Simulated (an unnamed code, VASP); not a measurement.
# One calculation of Ga3As2P, two programs

File INCAR:

```
PREC     = Accurate       # precision mode
ENCUT    = 500            # plane-wave cutoff, eV
EDIFF    = 1E-7           # SCF threshold, eV
ISMEAR   = 0              # smearing method
SIGMA    = 0.02           # smearing width, eV
LREAL    = F              # projectors in reciprocal space
LASPH    = T              # aspherical terms in the spheres
NELM     = 120            # most SCF steps
ALGO     = Normal         # electronic algorithm
ISIF     = 3              # what is computed and relaxed
LWAVE    = F              # write WAVECAR
LCHARG   = F              # write CHGCAR
GGA      = PE             # functional
IBRION   = 2              # ionic algorithm
NSW      = 100            # ionic steps
EDIFFG   = -0.01          # ionic threshold
GGA_COMPAT= F            
NELMIN   = 4
```

Contents of KPOINTS:

```
regular mesh
0
Gamma
  12 12 4
```

POSCAR

```
Ga3As2P
1.0
    4.0064384913      0.0000000000      0.0000000000
   -2.0032192456      3.4696775122      0.0000000000
    0.0000000000      0.0000000000      9.7993428191
Ga P As
3 1 2
Direct
    0.0000000000      0.0000000000      0.9933625610
    0.3333333333      0.6666666667      0.6732581332
    0.6666666667      0.3333333333      0.3334307038
    0.3333333333      0.6666666667      0.9167663070
    0.6666666667      0.3333333333      0.5863520542
    0.0000000000      0.0000000000      0.2468302409
```

Input for the unnamed code:

```yaml
crystal:
  lattice:
    - [4.0064384913, 0.0, 0.0]
    - [-2.0032192456, 3.4696775122, 0.0]
    - [0.0, 0.0, 9.7993428191]
  atoms:
    - { symbol: Ga, position: [0.0, 0.0, 0.993362561] }
    - { symbol: Ga, position: [0.3333333333, 0.6666666667, 0.6732581332] }
    - { symbol: Ga, position: [0.6666666667, 0.3333333333, 0.3334307038] }
    - { symbol: P, position: [0.3333333333, 0.6666666667, 0.916766307] }
    - { symbol: As, position: [0.6666666667, 0.3333333333, 0.5863520542] }
    - { symbol: As, position: [0.0, 0.0, 0.2468302409] }
basis:
  ecutwfc: 420
kpoints:
  mp_grid: { grid: [12, 12, 4] }
hamiltonian:
  xc: pbe
scf:
  occupations: { method: gaussian, width: 0.02 }
output:
  forces: true
  stress: true
  eigenvalues: true
relax:
  adjacent_minimum: "off"
  f_tol: 0.01
  max_steps: 80
  cell: { stress_tol: 0.05 }
```

Alike in both runs: task relaxation of cell and atoms; functional PBE; k mesh 12 × 12 × 4; occupations gaussian, width 0.02 eV; no spin polarisation.

|  | VASP | unnamed code |
| --- | --- | --- |
| version | VASP 6.6.1 | unnamed code |
| potentials or method | VASP PAW PBE potentials, release 64 (Ga_d, P, As) | scalar-relativistic, plane waves, PAW |
| plane-wave cutoff (eV) | 500 | 420 |
| valence electrons in the cell | 54 | 74 |

```csv
,VASP,unnamed code,unnamed code less VASP
"gap on the k mesh at the Fermi level, each at its own relaxed structure (eV)",0.51,0.52,+0.016
relaxed volume (Å³/atom),22.77,22.72,-0.046
relaxed length of the cell vector where the two differ most in proportion (Å),4.008,4.005,-0.0030
```

VASP's potentials hold 54 valence electrons a cell and the unnamed code's 74, so a difference there can come from the potentials and not from the codes.

Time and hardware:

- unnamed code: 230 s of wall time on 1 thread of an AMD EPYC (Zen 3), started by `dft run input.yaml --threads 1 --pin off --max-ram 2560MiB --backend cpu --events-out ev --progress --plain --runs-dir out`.

Each run was timed once on a host shared with other jobs, which can slow it. The unnamed code's time covers its whole relaxation, of 4 steps. The unnamed code was a development build.
